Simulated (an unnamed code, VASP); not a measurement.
## One calculation of Cr, two programs

```
Cr
1.0
     0.00000    2.52301    2.52301
     2.52301    0.00000    2.52301
     2.52301    2.52301    0.00000
Cr
2
Direct
  0.00000 0.00000 0.00000
  0.50000 0.50000 0.50000
```

Alike in both runs: task single point; functional r2SCAN; k mesh 12 × 12 × 12; occupations fermi-dirac, width 0.05 eV; collinear spin.

|  | VASP | unnamed code |
| --- | --- | --- |
| version | VASP 6.6.1 | unnamed code |
| potentials or method | VASP PAW PBE potentials, release 64 (Cr_pv) | plane waves (500 eV) with PAW, scalar-relativistic |
| plane-wave cutoff (eV) | 550 | 500 |
| valence electrons in the cell | 24 | 28 |

The unnamed code gave:

```
pressure (GPa)                                                : 0.0
net moment per atom (μB)                                      : 0.00
size of the moment on the site where the two differ most (μB) : 3.18
```

Q: Which values does VASP return?

A: Pressure (GPa): 0.1; net moment per atom (μB): 0.00; size of the moment on the site where the two differ most (μB): 3.42.

VASP's potentials were made for PBE, not for r2SCAN. Site moments also hang on the region over which each program counts them. VASP's potentials hold 24 valence electrons a cell and the unnamed code's 28, so a difference there can come from the potentials and not from the codes. The unnamed code's warnings: stability check not made.

Cost of the runs:

- unnamed code: 31 s of wall time on 1 thread of an Intel Xeon Platinum 8259CL (Skylake/Cascade Lake), started by `dft run input.yaml --threads 1 --pin off --max-ram 3584MiB --backend cpu --events-out ev --progress --plain --runs-dir out`.

Each time is that of a single run on a host shared with other jobs, which can slow it. A time includes anything else that the run computed. The unnamed code was a development build. These times show the scale of the cost.
